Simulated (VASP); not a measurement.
# TmI4 (Ccce) in VASP: relaxation of cell and atoms with PBE

Aim: the relaxation of cell and atoms of TmI4 with PBE.

Program: VASP 6.6.1. These are calculated values, not measurements. Logs are shortened: lines on timing, memory, paths and dates and some standing lists are left out, and cuts for length are marked.

## (1) The cell of the first run

Symmetry: Ccce, No. 68, orthorhombic system. Conventional cell: a = 7.467 Å, b = 15.894 Å, c = 6.908 Å, α = 90.00°, β = 90.00°, γ = 90.00°. Tm (site symmetry 222) has 8 I at 3.02 to 3.35 Å within 4.0 Å. I (site symmetry 1) has 2 Tm at 3.02 to 3.35 Å and 6 I at 3.51 to 3.95 Å within 4.0 Å.

The cell was generated, and may not be a known phase.

## (2) Relaxation of cell and atoms, PBE

INCAR

```
SYSTEM = TmI4
PREC     = Accurate       ! precision mode
ENCUT    = 500            ! plane-wave cutoff, eV
EDIFF    = 1E-7           ! SCF threshold, eV
ISMEAR   = 0              ! smearing method
SIGMA    = 0.1            ! smearing width, eV
LREAL    = .FALSE.        ! projectors in reciprocal space
LASPH    = .TRUE.         ! aspherical terms in the spheres
NELM     = 200            ! most SCF steps
ALGO     = Normal         ! electronic algorithm
ISIF     = 3              ! what is computed and relaxed
LWAVE    = .FALSE.        ! write WAVECAR
LCHARG   = .FALSE.        ! write CHGCAR
GGA      = PE             ! functional
IBRION   = 2              ! ionic algorithm
NSW      = 100            ! ionic steps
EDIFFG   = -0.01          ! ionic threshold
GGA_COMPAT= .FALSE.      
NELMIN   = 4            
LMAXMIX  = 6              ! l up to which the mixer works
KPAR     = 4
```

KPOINTS

```
regular mesh
0
G
  6 6 6
  0 0 0
```

POSCAR

```
TmI4
1.0
    3.7334048168     -7.9469728915      0.0000000000
    3.7334048168      7.9469728915      0.0000000000
    0.0000000000      0.0000000000      6.9082410036
Tm I
2 8
Direct
    0.5000000000      0.5000000000      0.0000000000
    0.0000000000      0.0000000000      0.5000000000
    0.9049803443      0.6808135371      0.1562838987
    0.0950196557      0.3191864629      0.1562838987
    0.1808135371      0.4049803443      0.6562838987
    0.8191864629      0.5950196557      0.6562838987
    0.4049803443      0.1808135371      0.3437161013
    0.5950196557      0.8191864629      0.3437161013
    0.3191864629      0.0950196557      0.8437161013
    0.6808135371      0.9049803443      0.8437161013
```

Potentials or basis: VASP PAW PBE potentials, release 64 (Tm_3, I), 4f in core.

Started as:

```bash
$ cat potpaw_PBE.64/Tm_3/POTCAR potpaw_PBE.64/I/POTCAR > POTCAR
$ mpirun -np 4 vasp_std > vasp.out
```

OUTCAR:

```text
SYSTEM = TmI4
   PREC = Accurate
   ENCUT = 500
   EDIFF = 1E-7
   ISMEAR = 0
   LREAL = .FALSE.
   LASPH = .TRUE.
   NELM = 200
   ISIF = 3
   GGA = PE
   IBRION = 2
   NSW = 100
   EDIFFG = -0.01
   NELMIN = 4

 ion  position               nearest neighbor table
   1  0.500  0.500  0.000-   3 3.02   4 3.02   9 3.02  10 3.02   7 3.35   8 3.35   5 3.35   6 3.35

   2  0.000  0.000  0.500-   5 3.02   6 3.02   7 3.02   8 3.02   3 3.35   4 3.35   9 3.35  10 3.35

   3  0.905  0.681  0.156-   1 3.02   2 3.35   6 3.51   6 3.51
   4  0.095  0.319  0.156-   1 3.02   2 3.35   5 3.51   5 3.51
   5  0.181  0.405  0.656-   2 3.02   1 3.35   4 3.51   4 3.51
   6  0.819  0.595  0.656-   2 3.02   1 3.35   3 3.51   3 3.51
   7  0.405  0.181  0.344-   2 3.02   1 3.35   9 3.51   9 3.51
   8  0.595  0.819  0.344-   2 3.02   1 3.35  10 3.51  10 3.51
   9  0.319  0.095  0.844-   1 3.02   2 3.35   7 3.51   7 3.51
  10  0.681  0.905  0.844-   1 3.02   2 3.35   8 3.51   8 3.51

  LATTYP: Found a base centered orthorhombic cell.
 ALAT       =     7.4668096336
 B/A-ratio  =     2.1286126958
 C/A-ratio  =     0.9251931337

  Lattice vectors:

 A1 = (   3.7334048168,  -7.9469728915,   0.0000000000)
 A2 = (   3.7334048168,   7.9469728915,   0.0000000000)
 A3 = (   0.0000000000,   0.0000000000,   6.9082410036)

Analysis of symmetry for initial positions (statically):
=====================================================================
 Subroutine PRICEL returns:
 Original cell was already a primitive cell.

 Routine SETGRP: Setting up the symmetry group for a
 base centered orthorhombic supercell.

 Subroutine GETGRP returns: Found  8 space group operations
 (whereof  4 operations were pure point group operations)
 out of a pool of  8 trial point group operations.

The static configuration has the point symmetry D_2 .
 The point group associated with its full space group is D_2h.

Analysis of symmetry for dynamics (positions and initial velocities):
=====================================================================
 Subroutine PRICEL returns:
 Original cell was already a primitive cell.

 Routine SETGRP: Setting up the symmetry group for a
 base centered orthorhombic supercell.

 Subroutine GETGRP returns: Found  8 space group operations
 (whereof  4 operations were pure point group operations)
 out of a pool of  8 trial point group operations.

The dynamic configuration has the point symmetry D_2 .
 The point group associated with its full space group is D_2h.

 Subroutine INISYM returns: Found  8 space group operations
 (whereof  4 operations are pure point group operations),
 and found     1 'primitive' translations

----------------------------------------------------------------------------------------

                                     Primitive cell

  volume of cell :     409.9249

  direct lattice vectors                    reciprocal lattice vectors
     3.733404817 -7.946972891  0.000000000     0.133926007 -0.062917039  0.000000000
     3.733404817  7.946972891  0.000000000     0.133926007  0.062917039  0.000000000
     0.000000000  0.000000000  6.908241004     0.000000000  0.000000000  0.144754649

  length of vectors
     8.780244283  8.780244283  6.908241004     0.147968676  0.147968676  0.144754649

  position of ions in fractional coordinates (direct lattice)
     0.500000000  0.500000000  0.000000000
     0.000000000  0.000000000  0.500000000
     0.904980344  0.680813537  0.156283899
     0.095019656  0.319186463  0.156283899
     0.180813537  0.404980344  0.656283899
     0.819186463  0.595019656  0.656283899
     0.404980344  0.180813537  0.343716101
     0.595019656  0.819186463  0.343716101
     0.319186463  0.095019656  0.843716101
     0.680813537  0.904980344  0.843716101

  ion indices of the primitive-cell ions
   primitive index   ion index
                 1           1
                 2           2
                 3           3
                 4           4
                 5           5
                 6           6
                 7           7
                 8           8
                 9           9
                10          10

----------------------------------------------------------------------------------------

 KPOINTS: regular mesh

Automatic generation of k-mesh.
 Grid dimensions read from file:
 generate k-points for:    6    6    6

 Generating k-lattice:

  Cartesian coordinates                     Fractional coordinates (reciprocal lattice)
     0.022321001 -0.010486173  0.000000000     0.166666667  0.000000000  0.000000000
     0.022321001  0.010486173  0.000000000     0.000000000  0.166666667  0.000000000
     0.000000000  0.000000000  0.024125775     0.000000000  0.000000000  0.166666667

  Length of vectors
     0.024661446  0.024661446  0.024125775

  Shift w.r.t. Gamma in fractional coordinates (k-lattice)
     0.000000000  0.000000000  0.000000000

 Subroutine IBZKPT returns following result:
 ===========================================

 Found     52 irreducible k-points:

 Following reciprocal coordinates:
            Coordinates               Weight
  0.000000  0.000000  0.000000      1.000000
  0.166667  0.000000  0.000000      4.000000
  0.333333  0.000000  0.000000      4.000000
  0.500000  0.000000  0.000000      2.000000
  0.166667  0.166667  0.000000      2.000000
  0.333333  0.166667  0.000000      4.000000
[... 16 lines left out ...]
  0.333333  0.333333  0.166667      4.000000
  0.500000  0.333333  0.166667      8.000000
 [... further k-points ...]
   k-points           NKPTS =     52   k-points in BZ     NKDIM =     52   number of bands    NBANDS=     44
   number of dos      NEDOS =    301   number of ions     NIONS =     10
   total plane-waves  NPLWV = 204800
   dimension x,y,z NGX =    64 NGY =   64 NGZ =   50
   dimension x,y,z NGXF=   128 NGYF=  128 NGZF=  100
   ions per type =               2   8
   NGX,Y,Z   is equivalent  to a cutoff of  12.12, 12.12, 12.03 a.u.
   NGXF,Y,Z  is equivalent  to a cutoff of  24.24, 24.24, 24.06 a.u.
 SYSTEM =  TmI4
   PREC   = accura    normal or accurate (medium, high low for compatibility)
   ISTART =      0    job   : 0-new  1-cont  2-samecut
   ICHARG =      2    charge: 1-file 2-atom 10-const
   ISPIN  =      1    spin polarized calculation?
   LNONCOLLINEAR =      F non collinear calculations
   LSORBIT =      F    spin-orbit coupling
   LASPH  =      T    aspherical Exc in radial PAW
   ENCUT  =  500.0 eV  36.75 Ry    6.06 a.u.  16.01 16.01 12.60*2*pi/ulx,y,z
   NELM   =    200;   NELMIN=  4; NELMDL= -5     # of ELM steps
   EDIFF  = 0.1E-06   stopping-criterion for ELM
   LREAL  =      F    real-space projection
   EDIFFG = -.1E-01   stopping-criterion for IOM
   NSW    =    100    number of steps for IOM
   IBRION =      2    ionic relax: 0-MD 1-quasi-New 2-CG
   NFREE  =      1    steps in history (QN), initial steepest desc. (CG)
   ISIF   =      3    stress and relaxation
   ISYM   =      2    0-nonsym 1-usesym 2-fastsym
   POTIM  = 0.5000    time-step for ionic-motion
   TEBEG  =    0.0;   TEEND  =   0.0 temperature during run
   PSTRESS=    0.0 pullay stress
   NELECT =      74.0000    total number of electrons
   NUPDOWN=      -1.0000    fix difference up-down
   EMIN   =  10.00;   EMAX   =-10.00  energy-range for DOS
   EFERMI =   0.00;   METHOD = LEGACY
   ISMEAR =     0;   SIGMA  =   0.10  broadening in eV -4-tet -1-fermi 0-gaus
   EFERMI_NEDOS =   21; number of points for ismear=-14 and -15
   IALGO  =     38    algorithm
   IMIX   =      4    mixing-type and parameters
     AMIX     =   0.40;   BMIX     =  1.00
     AMIX_MAG =   1.60;   BMIX_MAG =  1.00
  volume/ion in A,a.u.               =      40.99       276.63
  Fermi-wavevector in a.u.,A,eV,Ry     =   0.925232  1.748435 11.647325  0.856054
  Thomas-Fermi vector in A             =   2.051064
   LORBIT       =      0    0 simple, 1 ext, 2 COOP (PROOUT), +10 PAW based schemes
   GGA     = PE    functional components
   LHFCALC =     F    Hartree Fock is set to
   AEXX    =    0.0000 exact exchange contribution
   IVDW    =     0    specifies the selected vdW correction
   LEPSILON=     F    determine dielectric tensor
   LRPA    =     F    only Hartree local field effects (RPA)
 conjugate gradient relaxation of ions
 non-spin polarized calculation
 Gauss-broadening in eV      SIGMA  =   0.10
  energy-cutoff  :      500.00
  volume of cell :      409.92
 maximum number of plane-waves:     10458
   NGX = 33   NGY = 33   NGZ = 25

--------------------------------------- Ionic step        1  -------------------------------------------

 number of electron      74.0000006 magnetization

 Free energy of the ion-electron system (eV)
  ---------------------------------------------------
  ext. energy  EPLUGINS =         0.00000000
  ---------------------------------------------------
  free energy    TOTEN  =       -30.37101671 eV

  energy without entropy =      -30.35240185  energy(sigma->0) =      -30.36170928

------------------------ aborting loop because EDIFF is reached ----------------------------------------

  FORCE on cell =-STRESS in cart. coord.  units (eV):
  Direction    XX          YY          ZZ          XY          YZ          ZX
  --------------------------------------------------------------------------------------
  -------------------------------------------------------------------------------------
  Total       -0.0696732      1.2651632      1.8988813      0.0000000      0.0000000      0.0000000
  in kB       -0.2723151      4.9448468      7.4217120      0.0000000      0.0000000      0.0000000
  external PRESSURE =       4.0314146 kB  Pullay stress =       0.0000000 kB
[... 113 lines left out ...]
  FREE ENERGIE OF THE ION-ELECTRON SYSTEM (eV)
  ---------------------------------------------------
  free  energy   TOTEN  =       -30.3866150560 eV

  energy  without entropy=      -30.3676687421  energy(sigma->0) =      -30.37714190

[... ionic steps 4 to 20 ...]

--------------------------------------- Ionic step       21  -------------------------------------------

 number of electron      74.0000001 magnetization

------------------------ aborting loop because EDIFF is reached ----------------------------------------
[... 83 lines left out ...]
--------------------------------------- Ionic step       23  -------------------------------------------

 number of electron      74.0000001 magnetization

 Free energy of the ion-electron system (eV)
  ---------------------------------------------------
  ext. energy  EPLUGINS =         0.00000000
  ---------------------------------------------------
  free energy    TOTEN  =       -30.41656486 eV

  energy without entropy =      -30.39584705  energy(sigma->0) =      -30.40620595

 E-fermi :   1.8225     XC(G=0):  -7.6051

 val. band max:        1.8039461219   @ k =   0.3333   0.1667   0.0000
 cond. band min:       1.8379130537   @ k =   0.5000   0.3333   0.0000
 fundamental gap:      0.0339669318
 Fermi energy:         1.8225257941

 k-point     1 :       0.0000    0.0000    0.0000
  band No.  band energies     occupation
      1     -23.9364      2.00000
      2     -23.9299      2.00000
      3     -23.9296      2.00000
      4     -23.9263      2.00000
      5     -23.8554      2.00000
      6     -23.8472      2.00000
[... 1117 lines left out ...]
     43       5.3018      0.00000
     44       5.5482      0.00000

 [... further k-points ...]
[... 5 lines left out ...]
  --------------------------------------------------------------------------------------
  -------------------------------------------------------------------------------------
  Total        0.0072912      0.0230322     -0.0392203      0.0000000      0.0000000      0.0000000
  in kB        0.0262294      0.0828559     -0.1410906      0.0000000      0.0000000      0.0000000
  external PRESSURE =      -0.0106684 kB  Pullay stress =       0.0000000 kB
[... 25 lines left out ...]
  FREE ENERGIE OF THE ION-ELECTRON SYSTEM (eV)
  ---------------------------------------------------
  free  energy   TOTEN  =       -30.4165648573 eV

  energy  without entropy=      -30.3958470473  energy(sigma->0) =      -30.40620595

 reached required accuracy - stopping structural energy minimisation
```

Wall time 76 min (4 MPI ranks of Intel Xeon Platinum 8259CL at 2.50GHz (Skylake/Cascade Lake), shared host); peak memory 1 GiB.

Results:

| Item | Value |
| --- | --- |
| Free energy | -30.4166 eV |
| Relaxed volume | 44.54 Å³/atom |
| Relaxed cell | a = 9.307 Å, b = 9.307 Å, c = 7.019 Å, α = 90.00°, β = 90.00°, γ = 132.90° |
| Space group after relaxing (to 0.1 Å) | Ccce (No. 68) |
| Energy gained by relaxing | 4.6 meV/atom |
| Ionic steps | 23 |
| Pressure after relaxing | 0.0 GPa |
| Largest force after relaxing | 0.005 eV/Å |
| Band gap on the k mesh | zero (bands 37 and 38 overlap by 1.19 eV) |

Forces on the atoms (eV/Å):
```
Tm   0.000  0.000  0.000
Tm   0.000  0.000  0.000
I    0.004  0.001  0.003
I   -0.004 -0.001  0.003
I    0.004 -0.001  0.003
I   -0.004  0.001  0.003
I    0.004  0.001 -0.003
I   -0.004 -0.001 -0.003
I   -0.004  0.001 -0.003
I    0.004 -0.001 -0.003
```

Step by step:
```csv
step,energy change (eV),largest force (eV/Å),pressure (GPa),volume (Å³)
1,0.0000,0.0307,0.40,409.92
2,-0.0150,0.0541,-0.01,416.07
3,-0.0156,0.0700,-0.11,417.62
4,-0.0202,0.0552,-0.01,417.31
5,-0.0212,0.0441,0.06,417.08
6,-0.0234,0.0449,0.05,418.14
7,-0.0288,0.0485,0.03,421.30
8,-0.0353,0.0564,0.00,427.63
9,-0.0352,0.0748,-0.03,440.25
10,-0.0374,0.0620,-0.02,433.22
11,-0.0396,0.0489,0.00,434.40
12,-0.0426,0.0250,0.03,436.95
13,-0.0413,0.0563,0.10,442.09
14,-0.0433,0.0243,0.05,438.80
15,-0.0437,0.0212,0.00,440.20
16,-0.0437,0.0205,-0.04,441.31
17,-0.0442,0.0181,-0.04,441.90
18,-0.0450,0.0137,-0.04,443.68
19,-0.0449,0.0224,-0.03,447.24
20,-0.0453,0.0151,-0.04,445.31
21,-0.0453,0.0131,0.06,444.59
22,-0.0455,0.0072,0.02,444.90
23,-0.0455,0.0052,0.00,445.37
```

Final structure:
```
CELL_PARAMETERS angstrom
3.71841 -8.53185 0.00000
3.71841 8.53185 0.00000
0.00000 0.00000 7.01927
ATOMIC_POSITIONS crystal
Tm 0.50000 0.50000 0.00000
Tm 0.00000 0.00000 0.50000
I 0.89422 0.68311 0.15561
I 0.10578 0.31689 0.15561
I 0.18311 0.39422 0.65561
I 0.81689 0.60578 0.65561
I 0.39422 0.18311 0.34439
I 0.60578 0.81689 0.34439
I 0.31689 0.10578 0.84439
I 0.68311 0.89422 0.84439
```

Levels at points of the mesh, in eV from the Fermi level:
| k point | band 35 | band 36 | band 37 | band 38 | band 39 | band 40 |
| --- | --- | --- | --- | --- | --- | --- |
| (0.00, 0.00, 0.00) | -0.40 | -0.02 | 0.50 | 0.73 | 2.39 | 2.40 |
| (0.50, 0.00, 0.00) | -0.02 | -0.02 | 0.36 | 0.36 | 2.61 | 2.61 |
| (0.50, 0.50, 0.00) | -0.39 | -0.03 | 0.48 | 0.74 | 2.34 | 2.41 |
| (0.00, 0.00, 0.50) | -0.69 | -0.69 | -0.62 | -0.62 | 2.81 | 2.81 |
| (0.50, 0.00, 0.50) | -0.90 | -0.90 | -0.69 | -0.69 | 2.69 | 2.69 |
| (0.50, 0.50, 0.50) | -0.71 | -0.71 | -0.59 | -0.59 | 2.85 | 2.85 |

Caveat: spin-orbit coupling is left out, which moves the levels of the heavy elements; the 4f electrons are frozen in the core, so they carry no moment and show no levels; the run has no spin polarisation.

The gap in the log of VASP goes by the Fermi energy; the results here count the filled bands.